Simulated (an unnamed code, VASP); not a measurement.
Fe: VASP beside the unnamed code

The input INCAR:

```
  ALGO = Normal
  EDIFF = 1E-8
  ENCUT = 520
  GGA = CA
  GGA_COMPAT = False
  ISIF = 2
  ISMEAR = -1
  ISPIN = 2
  LASPH = True
  LCHARG = False
  LEFG = True
  LMAXMIX = 4
  LORBIT = 11
  LREAL = False
  LWAVE = False
  MAGMOM = 3
  NBANDS = 14
  NELM = 200
  PREC = Accurate
  SIGMA = 0.05
```

Contents of KPOINTS:

```
k-points
0
Gamma
  16 16 16
```

The input POSCAR:

```
Fe
1.0
    0.0000000000      1.9805744844      1.9651051623
    1.5284085041      0.0000000000      1.9651051623
    1.5284085041      1.9805744844      0.0000000000
Fe
1
Direct
    0.0000000000      0.0000000000      0.0000000000
```

Input for the unnamed code:

```yaml
crystal:
  lattice:
    - [0.0, 1.9805744844, 1.9651051623]
    - [1.5284085041, 0.0, 1.9651051623]
    - [1.5284085041, 1.9805744844, 0.0]
  atoms:
    - { symbol: Fe, position: [0.0, 0.0, 0.0], spin: 3.0 }
magnetization:
  spin_polarized: true
kpoints:
  mp_grid: { grid: [16, 16, 16] }
scf:
  occupations: { method: fermi_dirac, width: 0.05 }
hamiltonian:
  xc: lda
  pseudopotentials: { kind: paw }
output:
  forces: true
  stress: true
  eigenvalues: true
  efg: { contact_densities: true }
  write_density: true
  write_potential: true
  elf: true
  volumetric_format: npy
```

Change from the starting cell: equal xx and yy strain of +2 %, PAW files.

Alike in both runs: task electric field gradients; functional LDA; k mesh 16 × 16 × 16; occupations fermi-dirac, width 0.05 eV; collinear spin.

```csv
,VASP,unnamed code
version,VASP 6.6.1,unnamed code
potentials or method,"VASP PAW LDA potentials, release 64 (Fe)","PAW with the unnamed code's default frozen-core files, scalar-relativistic"
plane-wave cutoff (eV),520,420
valence electrons in the cell,8,16
```

The unnamed code gave:

| Item | Value |
| --- | --- |
| pressure (GPa) | -23.1 |
| traceless stress, the component that is largest in VASP (GPa) | -5.21 |
| net moment per atom (μB) | 2.26 |
| size of the moment on the site where the two differ most (μB) | 2.27 |
| size of Vzz on the site where it differs most (V/Å²) | 7.4 |

**Question.** What did VASP give for the same quantities?

**Answer.** Pressure (GPa): -23.8; traceless stress, the component that is largest in VASP (GPa): -5.24; net moment per atom (μB): 2.23; size of the moment on the site where the two differ most (μB): 2.20; size of Vzz on the site where it differs most (V/Å²): 7.0.

LDA's correlation is that of Perdew and Zunger in VASP and of Perdew and Wang (1992) in the unnamed code. Site moments also hang on the region over which each program counts them. VASP's potentials hold 8 valence electrons a cell and the unnamed code's 16, so a difference there can come from the potentials and not from the codes.

Time and hardware:

- unnamed code: 29 s of wall time on 1 thread of an Arm Neoverse V1, started by `dft run input.yaml --threads 1 --pin off --max-ram 3072MiB --backend cpu --events-out ev --progress --plain --runs-dir out`.

Each time is that of a single run on a shared host, so it is rough. A run may also have computed things that aren't shown. The unnamed code was a development build. These times show the scale of the cost.
